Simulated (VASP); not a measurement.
# SiC (P6_3mc) in VASP: single point with PBE

Aim: the single point of SiC with PBE.

Everything below comes from runs of VASP 6.6.1. Logs are shortened: lines on timing, memory, paths and dates and some standing lists are left out, and cuts for length are marked.

**1. The cell of the first run**

It takes space group P6_3mc (No. 186, hexagonal). The conventional cell has a = 3.095 Å, b = 3.095 Å, c = 15.187 Å, α = 90.00°, β = 90.00°, γ = 120.00°. Si (site symmetry 3m) has 4 C at 1.89 to 1.90 Å within 2.5 Å. Si (site symmetry 3m) has 4 C at 1.89 to 1.90 Å within 2.5 Å. Si (site symmetry 3m) has 4 C at 1.90 Å within 2.5 Å. Within 2.5 Å of C (site symmetry 3m) lie 4 Si at 1.89 to 1.90 Å. Within 2.5 Å of C (site symmetry 3m) lie 4 Si at 1.89 to 1.90 Å. Within 2.5 Å of C (site symmetry 3m) lie 4 Si at 1.90 Å.

**2. Single point, PBE**

Input file INCAR:

```
SYSTEM = SiC
PREC = Accurate
ENCUT = 600
EDIFF = 1E-6
ISMEAR = 1
SIGMA = 0.02
LREAL = .FALSE.
LASPH = .TRUE.
NELM = 120
ALGO = Normal
ISIF = 2
LWAVE = .FALSE.
LCHARG = .TRUE.
GGA = PE
LELF = .TRUE.
LVHAR = .TRUE.
NBANDS = 36
NELECT = 47.0
GGA_COMPAT = .FALSE.
```

Input file KPOINTS:

```
Automatic mesh
0
G
  12 12 2
  0 0 0
```

Input file POSCAR:

```
SiC
1.0
    3.0950015869      0.0000000029      0.0000000000
   -1.5475007960      2.6803499976      0.0000000000
    0.0000000000      0.0000000000     15.1865709599
Si C
6 6
Direct
    0.3333333333      0.6666666667      0.8329927010
    0.6666666667      0.3333333333      0.3329927010
    0.6666666667      0.3333333333      0.6665012399
    0.3333333333      0.6666666667      0.1665012399
    0.0000000000      0.0000000000      0.4997230254
    0.0000000000      0.0000000000      0.9997230254
    0.0000000000      0.0000000000      0.8743713553
    0.0000000000      0.0000000000      0.3743713553
    0.3333333333      0.6666666667      0.7079991939
    0.6666666667      0.3333333333      0.2079991939
    0.6666666667      0.3333333333      0.5415134845
    0.3333333333      0.6666666667      0.0415134845
```

Potentials or basis: VASP PAW PBE potentials, release 64 (Si, C).

The run is started by

```
> cat potpaw_PBE.64/Si/POTCAR potpaw_PBE.64/C/POTCAR > POTCAR
> mpirun -np 1 vasp_std > vasp.out
```

OUTCAR:

```text
SYSTEM = SiC
   PREC = Accurate
   ENCUT = 600
   EDIFF = 1E-6
   ISMEAR = 1
   LREAL = .FALSE.
   LASPH = .TRUE.
   NELM = 120
   ISIF = 2
   GGA = PE
   NELECT = 47.0

 ion  position               nearest neighbor table
   1  0.333  0.667  0.833-   7 1.89   7 1.89   7 1.89   9 1.90   3 3.10   3 3.10   3 3.10   6 3.10
                             6 3.10   6 3.10
   2  0.667  0.333  0.333-   8 1.89   8 1.89   8 1.89  10 1.90   4 3.10   4 3.10   4 3.10   5 3.10
                             5 3.10   5 3.10
   3  0.667  0.333  0.667-   9 1.89   9 1.89   9 1.89  11 1.90   1 3.10   1 3.10   1 3.10   5 3.10
                             5 3.10   5 3.10
   4  0.333  0.667  0.167-  10 1.89  10 1.89  10 1.89  12 1.90   2 3.10   2 3.10   2 3.10   6 3.10
                             6 3.10   6 3.10
   5  0.000  0.000  0.500-  11 1.90  11 1.90  11 1.90   8 1.90   2 3.10   2 3.10   2 3.10   3 3.10
                             3 3.10   3 3.10
   6  0.000  0.000  1.000-  12 1.90  12 1.90  12 1.90   7 1.90   1 3.10   1 3.10   1 3.10   4 3.10
                             4 3.10   4 3.10
   7  0.000  0.000  0.874-   1 1.89   1 1.89   1 1.89   6 1.90
   8  0.000  0.000  0.374-   2 1.89   2 1.89   2 1.89   5 1.90
   9  0.333  0.667  0.708-   3 1.89   3 1.89   3 1.89   1 1.90
  10  0.667  0.333  0.208-   4 1.89   4 1.89   4 1.89   2 1.90
  11  0.667  0.333  0.542-   5 1.90   5 1.90   5 1.90   3 1.90
  12  0.333  0.667  0.042-   6 1.90   6 1.90   6 1.90   4 1.90

  LATTYP: Found a hexagonal cell.
 ALAT       =     3.0950015869
 C/A-ratio  =     4.9068055487

  Lattice vectors:

 A1 = (   3.0950015869,   0.0000000029,   0.0000000000)
 A2 = (  -1.5475007960,   2.6803499976,   0.0000000000)
 A3 = (   0.0000000000,   0.0000000000,  15.1865709599)

Analysis of symmetry for initial positions (statically):
=====================================================================
 Subroutine PRICEL returns:
 Original cell was already a primitive cell.

 Routine SETGRP: Setting up the symmetry group for a
 hexagonal supercell.

 Subroutine GETGRP returns: Found 12 space group operations
 (whereof  6 operations were pure point group operations)
 out of a pool of 24 trial point group operations.

The static configuration has the point symmetry C_3v.
 The point group associated with its full space group is C_6v.

Analysis of symmetry for dynamics (positions and initial velocities):
=====================================================================
 Subroutine PRICEL returns:
 Original cell was already a primitive cell.

 Routine SETGRP: Setting up the symmetry group for a
 hexagonal supercell.

 Subroutine GETGRP returns: Found 12 space group operations
 (whereof  6 operations were pure point group operations)
 out of a pool of 24 trial point group operations.

The dynamic configuration has the point symmetry C_3v.
 The point group associated with its full space group is C_6v.

 Subroutine INISYM returns: Found 12 space group operations
 (whereof  6 operations are pure point group operations),
 and found     1 'primitive' translations

----------------------------------------------------------------------------------------

                                     Primitive cell

  volume of cell :     125.9830

  direct lattice vectors                    reciprocal lattice vectors
     3.095001587  0.000000003  0.000000000     0.323101611  0.186542803  0.000000000
    -1.547500796  2.680349998  0.000000000    -0.000000000  0.373085605  0.000000000
     0.000000000  0.000000000 15.186570960     0.000000000  0.000000000  0.065847649

  length of vectors
     3.095001587  3.095001587 15.186570960     0.373085605  0.373085605  0.065847649

  position of ions in fractional coordinates (direct lattice)
     0.333333333  0.666666667  0.832992701
     0.666666667  0.333333333  0.332992701
     0.666666667  0.333333333  0.666501240
     0.333333333  0.666666667  0.166501240
     0.000000000  0.000000000  0.499723025
     0.000000000  0.000000000  0.999723025
     0.000000000  0.000000000  0.874371355
     0.000000000  0.000000000  0.374371355
     0.333333333  0.666666667  0.707999194
     0.666666667  0.333333333  0.207999194
     0.666666667  0.333333333  0.541513485
     0.333333333  0.666666667  0.041513485

  ion indices of the primitive-cell ions
   primitive index   ion index
                 1           1
                 2           2
                 3           3
                 4           4
                 5           5
                 6           6
                 7           7
                 8           8
                 9           9
                10          10
                11          11
                12          12

----------------------------------------------------------------------------------------

 KPOINTS: Automatic mesh

Automatic generation of k-mesh.
 Grid dimensions read from file:
 generate k-points for:   12   12    2

 Generating k-lattice:

  Cartesian coordinates                     Fractional coordinates (reciprocal lattice)
     0.026925134  0.015545234  0.000000000     0.083333333 -0.000000000  0.000000000
    -0.000000000  0.031090467  0.000000000     0.000000000  0.083333333  0.000000000
     0.000000000  0.000000000  0.032923825     0.000000000  0.000000000  0.500000000

  Length of vectors
     0.031090467  0.031090467  0.032923825

  Shift w.r.t. Gamma in fractional coordinates (k-lattice)
     0.000000000  0.000000000  0.000000000

 Subroutine IBZKPT returns following result:
 ===========================================

 Found     38 irreducible k-points:

 Following reciprocal coordinates:
            Coordinates               Weight
  0.000000  0.000000  0.000000      1.000000
  0.083333 -0.000000  0.000000      6.000000
  0.166667  0.000000  0.000000      6.000000
  0.250000  0.000000  0.000000      6.000000
  0.333333  0.000000  0.000000      6.000000
  0.416667  0.000000  0.000000      6.000000
[... 16 lines left out ...]
  0.250000  0.000000  0.500000      6.000000
  0.333333  0.000000  0.500000      6.000000
 [... further k-points ...]
   k-points           NKPTS =     38   k-points in BZ     NKDIM =     38   number of bands    NBANDS=     36
   number of dos      NEDOS =    301   number of ions     NIONS =     12
   total plane-waves  NPLWV =  98784
   dimension x,y,z NGX =    28 NGY =   28 NGZ =  126
   dimension x,y,z NGXF=    56 NGYF=   56 NGZF=  252
   ions per type =               6   6
   NGX,Y,Z   is equivalent  to a cutoff of  15.04, 15.04, 13.79 a.u.
   NGXF,Y,Z  is equivalent  to a cutoff of  30.08, 30.08, 27.59 a.u.
 SYSTEM =  SiC
   PREC   = accura    normal or accurate (medium, high low for compatibility)
   ISTART =      0    job   : 0-new  1-cont  2-samecut
   ICHARG =      2    charge: 1-file 2-atom 10-const
   ISPIN  =      1    spin polarized calculation?
   LNONCOLLINEAR =      F non collinear calculations
   LSORBIT =      F    spin-orbit coupling
   LASPH  =      T    aspherical Exc in radial PAW
   ENCUT  =  600.0 eV  44.10 Ry    6.64 a.u.   6.18  6.18 30.33*2*pi/ulx,y,z
   NELM   =    120;   NELMIN=  2; NELMDL= -5     # of ELM steps
   EDIFF  = 0.1E-05   stopping-criterion for ELM
   LREAL  =      F    real-space projection
   EDIFFG = 0.1E-04   stopping-criterion for IOM
   NSW    =      0    number of steps for IOM
   IBRION =     -1    ionic relax: 0-MD 1-quasi-New 2-CG
   NFREE  =      0    steps in history (QN), initial steepest desc. (CG)
   ISIF   =      2    stress and relaxation
   ISYM   =      2    0-nonsym 1-usesym 2-fastsym
   POTIM  = 0.5000    time-step for ionic-motion
   TEBEG  =    0.0;   TEEND  =   0.0 temperature during run
   PSTRESS=    0.0 pullay stress
   NELECT =      47.0000    total number of electrons
   NUPDOWN=      -1.0000    fix difference up-down
   EMIN   =  10.00;   EMAX   =-10.00  energy-range for DOS
   EFERMI =   0.00;   METHOD = LEGACY
   ISMEAR =     1;   SIGMA  =   0.02  broadening in eV -4-tet -1-fermi 0-gaus
   EFERMI_NEDOS =   21; number of points for ismear=-14 and -15
   IALGO  =     38    algorithm
   IMIX   =      4    mixing-type and parameters
     AMIX     =   0.40;   BMIX     =  1.00
     AMIX_MAG =   1.60;   BMIX_MAG =  1.00
  volume/ion in A,a.u.               =      10.50        70.85
  Fermi-wavevector in a.u.,A,eV,Ry     =   1.178519  2.227079 18.897241  1.388908
  Thomas-Fermi vector in A             =   2.314847
   LORBIT       =      0    0 simple, 1 ext, 2 COOP (PROOUT), +10 PAW based schemes
   GGA     = PE    functional components
   LHFCALC =     F    Hartree Fock is set to
   AEXX    =    0.0000 exact exchange contribution
   IVDW    =     0    specifies the selected vdW correction
   LEPSILON=     F    determine dielectric tensor
   LRPA    =     F    only Hartree local field effects (RPA)
 non-spin polarized calculation
 Methfessel and Paxton  Order N= 1 SIGMA  =   0.02
  energy-cutoff  :      600.00
  volume of cell :      125.98
 maximum number of plane-waves:      4232
 NGX is ok and might be reduce to    28
   NGX = 13   NGY = 13   NGZ = 61

 number of electron      47.0000001 magnetization

 Free energy of the ion-electron system (eV)
  ---------------------------------------------------
  ext. energy  EPLUGINS =         0.00000000
  ---------------------------------------------------
  free energy    TOTEN  =       -97.97984243 eV

  energy without entropy =      -97.97948739  energy(sigma->0) =      -97.97972409

 E-fermi :   7.2955     XC(G=0): -11.2070

 val. band max:        7.2904931770   @ k =   0.1667   0.0833   0.5000
 cond. band min:       7.3465557248   @ k =   0.0833   0.0833   0.0000
 fundamental gap:      0.0560625478
 Fermi energy:         7.2954761317

 k-point     1 :       0.0000    0.0000    0.0000
  band No.  band energies     occupation
      1      -7.3535      2.00000
      2      -6.8399      2.00000
      3      -6.8087      2.00000
      4      -5.3407      2.00000
      5      -5.3245      2.00000
      6      -3.8938      2.00000
[... 901 lines left out ...]
     34      15.1475      0.00000
     35      15.8930      0.00000

 [... further k-points ...]

 [bands above 35 left out]

------------------------ aborting loop because EDIFF is reached ----------------------------------------

  FORCE on cell =-STRESS in cart. coord.  units (eV):
  Direction    XX          YY          ZZ          XY          YZ          ZX
  --------------------------------------------------------------------------------------
  -------------------------------------------------------------------------------------
  Total      -11.3359887    -11.3359887    -11.0946300      0.0000000     -0.0000000      0.0000000
  in kB     -144.1643507   -144.1643507   -141.0948942      0.0000000     -0.0000000      0.0000000
  external PRESSURE =    -143.1411986 kB  Pullay stress =       0.0000000 kB

 VOLUME and BASIS-vectors are now :
 -----------------------------------------------------------------------------
  energy-cutoff  :      600.00
  volume of cell :      125.98
      direct lattice vectors                 reciprocal lattice vectors
     3.095001587  0.000000003  0.000000000     0.323101611  0.186542803  0.000000000
    -1.547500796  2.680349998  0.000000000    -0.000000000  0.373085605  0.000000000
     0.000000000  0.000000000 15.186570960     0.000000000  0.000000000  0.065847649

 POSITION                                       TOTAL-FORCE (eV/Angst)
 -----------------------------------------------------------------------------------
     -0.00000      1.78690     12.65030        -0.000000     -0.000000     -0.127213
      1.54750      0.89345      5.05702         0.000000      0.000000     -0.127213
      1.54750      0.89345     10.12187         0.000000     -0.000000     -0.089954
     -0.00000      1.78690      2.52858        -0.000000     -0.000000     -0.089954
      0.00000      0.00000      7.58908         0.000000     -0.000000     -0.088504
      0.00000      0.00000     15.18236        -0.000000      0.000000     -0.088504
      0.00000      0.00000     13.27870        -0.000000      0.000000      0.129132
      0.00000      0.00000      5.68542         0.000000     -0.000000      0.129132
     -0.00000      1.78690     10.75208        -0.000000      0.000000      0.117221
      1.54750      0.89345      3.15879         0.000000     -0.000000      0.117221
      1.54750      0.89345      8.22373         0.000000      0.000000      0.059319
     -0.00000      1.78690      0.63045         0.000000     -0.000000      0.059319
 -----------------------------------------------------------------------------------
    total drift:                                0.000000      0.000000     -0.000617

  FREE ENERGIE OF THE ION-ELECTRON SYSTEM (eV)
  ---------------------------------------------------
  free  energy   TOTEN  =       -97.9798424341 eV

  energy  without entropy=      -97.9794873881  energy(sigma->0) =      -97.97972409
```

It took 4.1 min on 1 thread of Intel Xeon 8481C, shared host; peak memory 0.38 GiB.

Results:

* Free energy: -97.9798 eV
* Largest force: 0.129 eV/Å

Forces on the atoms (eV/Å):
```
Si   0.000  0.000 -0.127
Si   0.000  0.000 -0.127
Si   0.000  0.000 -0.090
Si   0.000  0.000 -0.090
Si   0.000  0.000 -0.089
Si   0.000  0.000 -0.089
C    0.000  0.000  0.129
C    0.000  0.000  0.129
C    0.000  0.000  0.117
C    0.000  0.000  0.117
C    0.000  0.000  0.059
C    0.000  0.000  0.059
```

Caveat: the cell carries a net charge on a neutralising background, which shifts energy and pressure; the cell is charged against a uniform background, so pressure and absolute levels hang on convention; an odd number of electrons without spin polarisation forces a metal; a magnetic or distorted state may lie lower.
